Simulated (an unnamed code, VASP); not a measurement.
# One calculation of GaN, two programs

The input INCAR:

```
PREC     = Accurate       # precision mode
ENCUT    = 600            # plane-wave cutoff, eV
EDIFF    = 1E-6           # SCF threshold, eV
ISMEAR   = 0              # smearing method
SIGMA    = 0.02           # smearing width, eV
LREAL    = False          # projectors in reciprocal space
LASPH    = True           # aspherical terms in the spheres
NELM     = 120            # most SCF steps
ALGO     = Normal         # electronic algorithm
ISIF     = 2              # what is computed and relaxed
LWAVE    = False          # write WAVECAR
LCHARG   = False          # write CHGCAR
NBANDS   = 26             # bands
GGA_COMPAT= False
```

KPOINTS

```
regular mesh
0
Gamma
  8 6 8
```

The input POSCAR:

```
GaN
1.0
    3.1503047988      0.0000000000      0.0000000000
    0.0000000000      4.4552037582      0.0000000000
    0.0000000000      0.0000000000      3.1503047988
Ga N
2 2
Direct
    0.0000000000      0.0000000000      0.0000000000
    0.5000000000      0.5000000000      0.5000000000
    0.5000000000      0.2500000000      0.0000000000
    0.0000000000      0.7500000000      0.5000000000
```

Input for the unnamed code:

```yaml
crystal:
  lattice:
    - [3.1503047988, 0.0, 0.0]
    - [0.0, 4.4552037582, 0.0]
    - [0.0, 0.0, 3.1503047988]
  atoms:
    - { symbol: Ga, position: [0.0, 0.0, 0.0] }
    - { symbol: "N", position: [0.5, 0.25, 0.0] }
    - { symbol: Ga, position: [0.5, 0.5, 0.5] }
    - { symbol: "N", position: [0.0, 0.75, 0.5] }
basis:
  ecutwfc: 420
kpoints:
  mp_grid: { grid: [8, 6, 8] }
  band_path:
    path:
      - [[0.0, 0.0, 0.0], [0.0, 1.0, 0.0], [0.0, 1.0, 0.25]]
      - [[0.375, 0.75, 0.375], [0.0, 0.0, 0.0], [0.0, 0.5, 0.5], [0.25, 1.0, 0.25], [0.0, 1.0, 0.0]]
    npoints: 10
hamiltonian:
  xc: lda
  pseudopotentials: { kind: paw, paw: { folder: soft_1 } }
scf:
  occupations: { method: gaussian, width: 0.02 }
  n_extra_bands: 8
output:
  forces: true
  stress: true
  eigenvalues: true
```

Alike in both runs: task single point; functional LDA; k mesh 8 × 6 × 8; occupations gaussian, width 0.02 eV; no spin polarisation.

|  | VASP | unnamed code |
| --- | --- | --- |
| version | VASP 6.6.1 | unnamed code |
| potentials or method | VASP PAW LDA potentials, release 64 (Ga_d, N), cutoff 600 eV | scalar-relativistic, plane waves, PAW |
| valence electrons in the cell | 36 | 36 |

```csv
,VASP,unnamed code,unnamed code less VASP
gap on the k mesh at the Fermi level (eV),1.97,1.96,-0.011
least direct gap on the mesh (eV),1.97,1.96,-0.011
pressure (GPa),1.1,0.0,-1.07
```

LDA's correlation is that of Perdew and Zunger in VASP and of Perdew and Wang (1992) in the unnamed code.

Cost of the runs:

|  | unnamed code | VASP |
| --- | --- | --- |
| wall time | 1 s | not given |
| run on | 4 threads | 1 core |
| processor | AMD EPYC 9R45 (Zen 5) | Intel Xeon Platinum 8259CL (Skylake/Cascade Lake) |
| launch command | `dft run input.yaml --threads 4 --pin off --max-ram 10240MiB --backend cpu --events-out ev --progress --plain --runs-dir out` | `mpirun -np 1 vasp_std > vasp.out` |

Each time is that of a single run on a host shared with other jobs, which can slow it. A run may also have computed things that aren't shown. The unnamed code was a development build. These times show the scale of the cost.
